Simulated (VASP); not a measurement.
# Os (P6_3/mmc) in VASP: further runs, part 2 of 2

VASP 6.6.1. Earlier steps stand in the parts before.

### 3 Elastic constants, LDA

Contents of INCAR:

```
PREC = Accurate
ENCUT = 600
EDIFF = 1E-8
ISMEAR = -1
SIGMA = 0.05
LREAL = F
LASPH = T
NELM = 100
ALGO = Normal
ISIF = 3
LWAVE = F
LCHARG = F
GGA = CA
IBRION = 6
NFREE = 2
POTIM = 0.015
NSW = 1
```

Contents of KPOINTS:

```
Automatic mesh
0
Gamma
  8 8 5
```

Contents of POSCAR:

```
Os
1.0
    2.7341000000      0.0000000000      0.0000000000
   -1.3670500000      2.3678000565      0.0000000000
    0.0000000000      0.0000000000      4.3197000000
Os
2
Direct
    0.6666666667      0.3333333333      0.7500000000
    0.3333333333      0.6666666667      0.2500000000
```

Potentials or basis: VASP PAW LDA potentials, release 64 (Os).

Started as:

```sh
cat potpaw_LDA.64/Os/POTCAR > POTCAR
mpirun -np 1 vasp_std > vasp.out
```

OUTCAR:

```text
PREC = Accurate
   ENCUT = 600
   EDIFF = 1E-8
   ISMEAR = -1
   LREAL = F
   LASPH = T
   NELM = 100
   ISIF = 3
   GGA = CA
   IBRION = 6
   NFREE = 2
   POTIM = 0.015
   NSW = 1

 ion  position               nearest neighbor table
   1  0.667  0.333  0.750-   2 2.68   2 2.68   2 2.68   2 2.68   2 2.68   2 2.68
   2  0.333  0.667  0.250-   1 2.68   1 2.68   1 2.68   1 2.68   1 2.68   1 2.68

  LATTYP: Found a hexagonal cell.
 ALAT       =     2.7341000000
 C/A-ratio  =     1.5799348963

  Lattice vectors:

 A1 = (   2.7341000000,   0.0000000000,   0.0000000000)
 A2 = (  -1.3670500000,   2.3678000565,   0.0000000000)
 A3 = (   0.0000000000,   0.0000000000,   4.3197000000)

Analysis of symmetry for initial positions (statically):
=====================================================================
 Subroutine PRICEL returns:
 Original cell was already a primitive cell.

 Routine SETGRP: Setting up the symmetry group for a
 hexagonal supercell.

 Subroutine GETGRP returns: Found 24 space group operations
 (whereof 12 operations were pure point group operations)
 out of a pool of 24 trial point group operations.

The static configuration has the point symmetry D_3d.
 The point group associated with its full space group is D_6h.

Analysis of symmetry for dynamics (positions and initial velocities):
=====================================================================
 Subroutine PRICEL returns:
 Original cell was already a primitive cell.

 Routine SETGRP: Setting up the symmetry group for a
 hexagonal supercell.

 Subroutine GETGRP returns: Found 24 space group operations
 (whereof 12 operations were pure point group operations)
 out of a pool of 24 trial point group operations.

The dynamic configuration has the point symmetry D_3d.
 The point group associated with its full space group is D_6h.

 Subroutine INISYM returns: Found 24 space group operations
 (whereof 12 operations are pure point group operations),
 and found     1 'primitive' translations

----------------------------------------------------------------------------------------

                                     Primitive cell

  volume of cell :      27.9649

  direct lattice vectors                    reciprocal lattice vectors
     2.734100000  0.000000000  0.000000000     0.365751070  0.211166479  0.000000000
    -1.367050000  2.367800057  0.000000000     0.000000000  0.422332957  0.000000000
     0.000000000  0.000000000  4.319700000     0.000000000  0.000000000  0.231497558

  length of vectors
     2.734100000  2.734100000  4.319700000     0.422332957  0.422332957  0.231497558

  position of ions in fractional coordinates (direct lattice)
     0.666666667  0.333333333  0.750000000
[... 308 lines left out ...]

 number of electron      16.0000001 magnetization

 Free energy of the ion-electron system (eV)
  ---------------------------------------------------
  ext. energy  EPLUGINS =         0.00000000
  ---------------------------------------------------
  free energy    TOTEN  =       -25.36234029 eV

  energy without entropy =      -25.35420865  energy(sigma->0) =      -25.35827447

 E-fermi :   9.1677     XC(G=0): -14.1822

 val. band max:        9.1102095578   @ k =  -0.0000   0.2500   0.2000
 cond. band min:       9.5357599084   @ k =   0.0000   0.0000   0.0000
 fundamental gap:      0.4255503506
 Fermi energy:         9.1677193294

 k-point     1 :       0.0000    0.0000    0.0000
  band No.  band energies     occupation
      1      -1.4745      2.00000
      2       1.6341      2.00000
      3       6.3310      2.00000
      4       6.3310      2.00000
      5       6.5758      2.00000
      6       7.1670      2.00000
      7       7.1670      2.00000
      8       7.8201      2.00000
      9       7.8201      2.00000
     10       9.5358      0.00127
     11      11.0694      0.00000
     12      11.0694      0.00000
[... 331 lines left out ...]
 k-point    24 :       0.3750    0.0000    0.4000
  band No.  band energies     occupation
      1       1.8770      2.00000
      2       2.5366      2.00000
      3       3.9531      2.00000
      4       4.5767      2.00000
      5       7.4053      2.00000
      6       7.4597      2.00000
      7       8.4370      2.00000
      8       8.8780      1.99393
      9      10.8545      0.00000
     10      11.1188      0.00000
     11      11.2973      0.00000
     12      13.0475      0.00000

 [... further k-points ...]

------------------------ aborting loop because EDIFF is reached ----------------------------------------

  FORCE on cell =-STRESS in cart. coord.  units (eV):
  Direction    XX          YY          ZZ          XY          YZ          ZX
  --------------------------------------------------------------------------------------
  -------------------------------------------------------------------------------------
  Total       -1.4053558     -1.4053558     -1.4890039      0.0000000     -0.0000000      0.0000000
  in kB      -80.5163112    -80.5163112    -85.3087164      0.0000000     -0.0000000      0.0000000
  external PRESSURE =     -82.1137796 kB  Pullay stress =       0.0000000 kB
[... 17 lines left out ...]
  FREE ENERGIE OF THE ION-ELECTRON SYSTEM (eV)
  ---------------------------------------------------
  free  energy   TOTEN  =       -25.3623402921 eV

  energy  without entropy=      -25.3542086550  energy(sigma->0) =      -25.35827447

 INTERNAL STRAIN TENSORS FROM STRAINED CELLS
 ============================================

 INTERNAL STRAIN TENSOR FOR ION    1 for displacements in x,y,z  (eV/Angst):
          X           Y           Z          XY          YZ          ZX
  --------------------------------------------------------------------------------
  x     0.00000    -0.00000     0.00000     0.98780    -0.00000     0.00000
  y     1.00988    -1.03405     0.00000    -0.00002    -0.00006     0.00004
  z     0.00000    -0.00000     0.00000     0.00000    -0.00874    -0.00000

 INTERNAL STRAIN TENSORS FROM DISPLACED ATOMS
 ============================================

 INTERNAL STRAIN TENSOR FOR ION    1 for displacements in x,y,z  (eV/Angst):
          X           Y           Z          XY          YZ          ZX
  --------------------------------------------------------------------------------
  x     0.00000     0.00000     0.00000     0.97079     0.00000     0.00000
  y     0.97079    -0.97079    -0.00000     0.00000     0.00000     0.00000
  z     0.00000    -0.00000     0.00000     0.00000    -0.00000     0.00000

 INTERNAL STRAIN TENSOR FOR ION    2 for displacements in x,y,z  (eV/Angst):
          X           Y           Z          XY          YZ          ZX
  --------------------------------------------------------------------------------
  x     0.00000    -0.00000     0.00000    -0.97079     0.00000     0.00000
  y    -0.97079     0.97079     0.00000     0.00000     0.00000     0.00000
  z     0.00000     0.00000    -0.00000     0.00000     0.00000     0.00000

 Eigenvectors and eigenvalues of the dynamical matrix
 ----------------------------------------------------

   1 f  =    6.545268 THz    41.125131 2PiTHz  218.326635 cm-1    27.069041 meV
             X         Y         Z           dx          dy          dz
      1.367050  0.789267  3.239775     0.000000    0.000000   -0.707107
     -0.000000  1.578533  1.079925    -0.000000    0.000000    0.707107
[... 21 lines left out ...]
   6 f  =    0.000000 THz     0.000000 2PiTHz    0.000000 cm-1     0.000000 meV
             X         Y         Z           dx          dy          dz
      1.367050  0.789267  3.239775    -0.000000    0.000000    0.707107
     -0.000000  1.578533  1.079925     0.000000    0.000000    0.707107

--------------------------------------------------------------------------------------------------------

 ELASTIC MODULI CONTR FROM IONIC RELAXATION (kBar)
 Direction    XX          YY          ZZ          XY          YZ          ZX
 --------------------------------------------------------------------------------
 XX          -4.9559      4.9559      0.0000      0.0000      0.0000      0.0000
 YY           4.9559     -4.9559     -0.0000     -0.0000     -0.0000      0.0000
 ZZ           0.0000     -0.0000     -0.0000     -0.0000      0.0000      0.0000
 XY           0.0000     -0.0000     -0.0000     -4.9559     -0.0000      0.0000
 YZ           0.0000     -0.0000      0.0000     -0.0000     -0.0000      0.0000
 ZX           0.0000      0.0000      0.0000      0.0000      0.0000      0.0000
 --------------------------------------------------------------------------------

 TOTAL ELASTIC MODULI (kBar)
 Direction    XX          YY          ZZ          XY          YZ          ZX
 --------------------------------------------------------------------------------
 XX        7838.4714   2287.7222   2337.2530      0.0000      0.0000      0.0000
 YY        2287.7222   7838.4714   2337.2530     -0.0000     -0.0000     -0.0000
 ZZ        2337.2530   2337.2530   8658.6894     -0.0000      0.0000      0.0000
 XY           0.0000     -0.0000     -0.0000   2775.3746      0.0000     -0.0000
 YZ           0.0000      0.0000      0.0000      0.0000   2831.2407      0.0000
 ZX           0.0000     -0.0000      0.0000      0.0000      0.0000   2831.2408
 --------------------------------------------------------------------------------
```

OSZICAR:

```text
N       E                     dE             d eps       ncg     rms          rms(c)
DAV:   1     0.116284614706E+03    0.11628E+03   -0.85041E+03   720   0.144E+03
DAV:   2    -0.187653147689E+02   -0.13505E+03   -0.12252E+03   760   0.416E+02
DAV:   3    -0.267642216377E+02   -0.79989E+01   -0.74797E+01   876   0.860E+01
[... 190 lines left out ...]
DAV:   3    -0.253624153185E+02    0.78785E-03   -0.82892E-04  1000   0.238E-01    0.395E-02
DAV:   4    -0.253623424111E+02    0.72907E-04   -0.11613E-04  1080   0.875E-02    0.790E-03
DAV:   5    -0.253623405353E+02    0.18758E-05   -0.46483E-06  1040   0.204E-02    0.190E-03
DAV:   6    -0.253623402970E+02    0.23833E-06   -0.54125E-07  1068   0.566E-03    0.766E-04
DAV:   7    -0.253623402921E+02    0.48235E-08   -0.17789E-08   712   0.117E-03
  17 F= -.25362340E+02 E0= -.25358274E+02  d E =-.813164E-02
```

stdout:

```text
POSCAR found type information on POSCAR Os
 POSCAR found :  1 types and       2 ions
 scaLAPACK will be used
 LDA part: xc-table for (Slater(with rela. corr.)+CA(PZ))
 , standard interpolation
 POSCAR, INCAR and KPOINTS ok, starting setup
 FFT: planning ... GRIDC
 FFT: planning ... GRID_SOFT
 FFT: planning ... GRID
 WAVECAR not read
 entering main loop
 Found     2 degrees of freedom:
 Adding 6 more for cell shape distortion
 Finite differences POTIM= 0.01500 DOF=   8
 bond charge predicted
 Finite differences progress:
 bond charge predicted
 Finite differences progress:
 bond charge predicted
 Finite differences progress:
 bond charge predicted
 Finite differences progress:
 bond charge predicted
 Finite differences progress:
 bond charge predicted
 Finite differences progress:
 bond charge predicted
 Finite differences progress:
 bond charge predicted
 Finite differences progress:
 bond charge predicted
 Finite differences progress:
 bond charge predicted
 Finite differences progress:
 bond charge predicted
 Finite differences progress:
 bond charge predicted
 Finite differences progress:
 bond charge predicted
 Finite differences progress:
 bond charge predicted
 Finite differences progress:
 bond charge predicted
 Finite differences progress:
 bond charge predicted
 Finite differences progress:
```

It took 6.3 min on 1 thread of Intel Xeon 8259CL, shared host; peak memory 0.21 GiB.

What came out:

- Voigt bulk modulus: 417 GPa
- Highest phonon frequency at Γ: 218 cm⁻¹

Phonon frequencies in cm⁻¹ (negative: imaginary):
| q point | frequencies |
| --- | --- |
| (0.000, 0.000, 0.000) | 0 0 0 177 177 218 |

Elastic tensor in Voigt notation (GPa, in the Cartesian axes of the cell as first typed):
```
776 221 225   0   0   0
221 776 225   0   0   0
225 225 857   0   0   0
  0   0   0 283   0   0
  0   0   0   0 283   0
  0   0   0   0   0 278
```

Clamped-ion elastic tensor (GPa):
```
776 220 225   0   0   0
220 776 225   0   0   0
225 225 857   0   0   0
  0   0   0 283   0   0
  0   0   0   0 283   0
  0   0   0   0   0 278
```

Pressure term: the pressures along x, y and z are −8.1, −8.1 and −8.7 GPa, from the first "in kB" line of OUTCAR. That line isn't among those quoted here. With IBRION = 6, VASP's tables follow a convention in which the nine constants of the upper-left block (C11, C12, …, C33) lack the cell's pressure, while stability, moduli and sound speeds follow from the slopes of stress against strain, which include it. So each of those nine had the mean of the pressures along its two axes added, and the others, such as C44, are unchanged. For a stress that isn't hydrostatic this is approximate, and the constants may still be off by about 0.59 GPa. That makes C11 776 GPa in place of 784, and the Voigt bulk modulus 417 GPa in place of 425. The table in the OUTCAR excerpt is as VASP printed it.

Caveat: the cell is under stress, which shifts elastic constants; spin-orbit coupling is left out, which moves the levels of the heavy elements.
